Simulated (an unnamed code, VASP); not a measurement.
TiZn3 in VASP and in the unnamed code

```
Ti Zn
1.0
     3.91905    0.00000    0.00000
     0.00000    3.91905    0.00000
     0.00000    0.00000    3.91905
Ti Zn
1 3
Direct
  0.00000 0.00000 0.00000
  0.00000 0.50000 0.50000
  0.50000 0.00000 0.50000
  0.50000 0.50000 0.00000
```

Change from the starting cell: volume scaled by 0.99.

Alike in both runs: task single point; functional LDA; k mesh 9 × 9 × 9; occupations fermi-dirac, width 0.05 eV; no spin polarisation.

|  | VASP | unnamed code |
| --- | --- | --- |
| version | VASP 6.6.1 | unnamed code |
| potentials or method | VASP PAW LDA potentials, release 64 (Ti_sv, Zn), cutoff 520 eV | all-electron LAPW, scalar-relativistic |

VASP gave:

| Quantity | Value |
| --- | --- |
| pressure (GPa) | -8.6 |

Problem. Estimate the unnamed code's values.

Solution. Pressure (GPa): -9.1.

LDA's correlation is that of Perdew and Zunger in VASP and of Perdew and Wang (1992) in the unnamed code. The unnamed code ran all-electron here, and VASP with PAW potentials.

How long it took:

|  | VASP | unnamed code |
| --- | --- | --- |
| wall time | not given | 23 s |
| run on | 1 core | 1 thread |
| processor | Intel Xeon 6975P-C (Granite Rapids) | Intel Xeon 6975P-C (Granite Rapids) |
| launch command | `mpirun -np 1 vasp_std > vasp.out` | `dft run input.yaml --threads 1 --pin off --max-ram 4096MiB --backend cpu --events-out ev --progress --plain --runs-dir out` |

Each run was timed once on a shared host, so it is rough. A time includes anything else that the run computed. The unnamed code was a development build.
